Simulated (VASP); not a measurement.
Sc: single point with PBE

Sc:

```
Sc
1.0
     3.30880    0.00000    0.00000
    -1.65440    2.86550    0.02149
     0.00000    0.03951    5.26800
Sc
2
Direct
  0.33333 0.66667 0.25000
  0.66667 0.33333 0.75000
```

This cell differs from its parent crystal: strain +0.0150 x Voigt [0, 0, 0, 1, 0, 0].

| Property | Result |
| --- | --- |
| Program | VASP 6.6.1 |
| Task | single point |
| Functional | PBE |
| Potentials or basis | VASP PAW PBE potentials, release 64 (Sc_sv) |
| Cutoff | 520 eV |
| k mesh | 18 × 18 × 10 |
| Occupations | gaussian, width 0.15 eV |
| Spin | no spin polarisation |

The pressure is -0.6 GPa. The band gap on the k mesh is zero (bands 11 and 12 overlap by 1.35 eV).

Stress tensor (GPa, compression positive):
```
-0.07  0.00  0.00
 0.00 -0.07 -0.41
 0.00 -0.41 -1.61
```

Levels at points of the mesh, in eV from the Fermi level:
| k point | band 7 | band 8 | band 9 | band 10 | band 11 | band 12 | band 13 | band 14 | band 15 | band 16 |
| --- | --- | --- | --- | --- | --- | --- | --- | --- | --- | --- |
| (0.00, 0.00, 0.00) | -27.88 | -27.87 | -5.11 | -1.66 | 0.43 | 1.59 | 1.59 | 1.71 | 2.00 | 2.00 |
| (0.50, 0.00, 0.00) | -27.96 | -27.92 | -1.58 | -1.03 | -0.68 | -0.29 | 1.21 | 1.39 | 1.77 | 3.73 |
| (0.00, 0.50, 0.00) | -27.96 | -27.92 | -1.58 | -1.03 | -0.68 | -0.29 | 1.20 | 1.40 | 1.77 | 3.73 |
| (0.00, 0.00, 0.50) | -27.91 | -27.91 | -3.62 | -3.62 | 0.89 | 0.89 | 1.53 | 1.53 | 1.54 | 1.54 |
| (0.50, 0.00, 0.50) | -27.97 | -27.96 | -1.46 | -1.45 | 0.03 | 0.06 | 1.21 | 1.27 | 2.38 | 2.39 |
| (0.00, 0.50, 0.50) | -27.97 | -27.96 | -1.47 | -1.44 | 0.01 | 0.07 | 1.18 | 1.30 | 2.37 | 2.40 |

It took 8.4 min on 1 thread of Intel(R) Xeon(R) 6975P-C (Granite Rapids) (shared host), peak memory 0.69 GiB.

Caveat: the cell differs from its parent crystal (strain +0.0150 x Voigt [0, 0, 0, 1, 0, 0]).
